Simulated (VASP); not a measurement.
Wanted: the native input for a VASP 6.6.1 run.

* Task: single point
* Functional: PBE
* Potentials or basis: VASP PAW PBE potentials, release 64 (Si, C)
* Cutoff: 600 eV
* k mesh: 8 × 8 × 8
* Occupations: fermi-dirac, width 0.02 eV
* Spin: no spin polarisation
* Dipole correction: no
* Further INCAR settings: ALGO = Normal; EDIFF = 1e-06; NBANDS = 11

The structure of SiC lies in POSCAR:

```
SiC
1.0
    0.0000000000      2.1585899824      2.1585899824
    2.1585899824      0.0000000000      2.1585899824
    2.1585899824      2.1585899824      0.0000000000
Si C
1 1
Direct
    0.0000000000      0.0000000000      0.0000000000
    0.2500000000      0.2500000000      0.2500000000
```

One way to write it, as run:

INCAR

```
SYSTEM = SiC
ALGO = Normal
EDIFF = 1E-6
ENCUT = 600
GGA = PE
GGA_COMPAT = .FALSE.
ISIF = 2
ISMEAR = -1
LASPH = .TRUE.
LCHARG = .FALSE.
LREAL = .FALSE.
LWAVE = .FALSE.
NBANDS = 11
NELM = 120
PREC = Accurate
SIGMA = 0.02
```

KPOINTS

```
k-points
0
G
  8 8 8
  0 0 0
```

Potentials or basis: VASP PAW PBE potentials, release 64 (Si, C).

The run is started by

```sh
$ cat potpaw_PBE.64/Si/POTCAR potpaw_PBE.64/C/POTCAR > POTCAR
$ mpirun -np 1 vasp_std > vasp.out
```

Results of the run:

```
Pressure               : 9.8 GPa
Band gap on the k mesh : 1.33 eV (least direct gap 4.57 eV)
```

Caveat: the cell stands under pressure.

Run time: 5 s on 1 thread of Intel Xeon 8481C, on a shared host, peak memory 0.13 GiB.
